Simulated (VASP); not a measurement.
Runs of VASP 6.6.1 on GaP. The structure is that of space group F-43m (No. 216), or close to it. The cells are those of the table. 

```tsv
task	cell	k mesh	cutoff (eV)	smearing	ions in elastic constants	gap on the mesh (eV)	pressure (GPa)
single point	a = 3.817 Å, angles 60.0°, 2 atoms	8 × 8 × 8	520	gaussian 0.01 eV	-	(b)	1.9
single point	a = 3.707 Å, angles 60.0°, 2 atoms	8 × 8 × 8	520	gaussian 0.01 eV	-	1.25	11.8
single point	a = 3.894, b = 3.897, c = 3.872 Å, angles 60.2, 60.2, 60.3°, 2 atoms	8 × 8 × 8	500	gaussian 0.02 eV	-	0.98	-2.4
single point	a = 3.960 Å, angles 60.0°, 2 atoms	8 × 8 × 8	520	gaussian 0.02 eV	-	1.10	-6.2
single point	a = 3.882, b = 3.882, c = 3.853 Å, angles 60.2, 60.2, 59.5°, 2 atoms	8 × 8 × 8	500	gaussian 0.02 eV	-	1.47	-1.8
relaxation of cell and atoms	relaxed to 2 GPa from a = 3.846 Å, angles 60.0°, 2 atoms	8 × 8 × 8	600	gaussian 0.01 eV	-	1.45	2.0
single point	a = 3.791 Å, angles 60.0°, 2 atoms	8 × 8 × 8	520	gaussian 0.01 eV	-	(c)	(a)
```

Alike in all rows: level PBEsol; potentials or basis VASP PAW PBE potentials, release 64 (Ga_d, P); no spin polarisation.

**Question.** Fill in the values left out.

**Answer.** (a) 3.9; (b) 1.46; (c) 1.41.

Caveats: the PAW data sets were made with another functional, which shifts forces and pressure a little; the cell is relaxed towards a set pressure, so the enthalpy falls and the energy may rise (some runs).

A k mesh can miss the band edges, and the runs leave out spin-orbit coupling on Ga.

Wall-clock times with 2 atoms in the input: PBEsol single point (6 runs), 9.5 s to 2.7 min each; PBEsol cell relaxation, 94 s. They ran on one MPI rank of various AMD EPYC and Intel Xeon processors. Launch command: `mpirun -np 1 vasp_std > vasp.out`. The times give a sense of scale, and aren't a controlled comparison. The hosts were shared, so the times are rough.
